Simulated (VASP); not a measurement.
Wanted: the native input for a VASP 6.6.1 run.

| Item | Value |
| --- | --- |
| Task | single point |
| Functional | LDA |
| Potentials or basis | VASP PAW LDA potentials, release 64 (Ni, Ge_d) |
| Cutoff | 520 eV |
| k mesh | 12 × 12 × 4 |
| Occupations | gaussian, width 0.05 eV |
| Spin | no spin polarisation |
| Dipole correction | no |
| Further INCAR settings | ALGO = Normal; EDIFF = 1e-07; NBANDS = 74 |

The structure of Ni7Ge4 lies in POSCAR:

```
Ni7Ge4
1.0
    3.9358401700      0.0000000000      0.0000000000
   -1.9679200900      3.4085375800      0.0000000000
    0.0000000000      0.0000000000      9.9215548300
Ni Ge
7 4
Direct
    0.0000000000      0.0000000000      0.3731342300
    0.0000000000      0.0000000000      0.8787566800
    0.0000000000      0.0000000000      0.1212433200
    0.0000000000      0.0000000000      0.6268657700
    0.6666666700      0.3333333300      0.5000000000
    0.3333333300      0.6666666700      0.2449346400
    0.3333333300      0.6666666700      0.7550653600
    0.6666666700      0.3333333300      0.2435841600
    0.6666666700      0.3333333300      0.7564158400
    0.3333333300      0.6666666700      0.0000000000
    0.3333333300      0.6666666700      0.5000000000
```

The input as run:

INCAR

```
PREC = Accurate
ENCUT = 520
EDIFF = 1E-7
ISMEAR = 0
SIGMA = 0.05
LREAL = False
LASPH = True
NELM = 100
ALGO = Normal
ISIF = 2
LWAVE = False
LCHARG = True
LELF = True
LVHAR = True
NBANDS = 74
```

KPOINTS

```
regular mesh
0
Gamma
  12 12 4
```

Potentials or basis: VASP PAW LDA potentials, release 64 (Ni, Ge_d).

Launch:

```sh
$ cat potpaw_LDA.64/Ni/POTCAR potpaw_LDA.64/Ge_d/POTCAR > POTCAR
$ mpirun -np 1 vasp_std > vasp.out
```

It gave:

```json
{
  "Pressure": "-6.5 GPa",
  "Largest force": "0.048 eV/Å",
  "Band gap on the k mesh": "zero (bands 63 and 64 overlap by 3.10 eV)"
}
```

Caveat: the cell stands under tension.

Wall time 20 min on 1 thread of Intel Xeon 8481C, with other jobs on the host, peak memory 0.49 GiB.
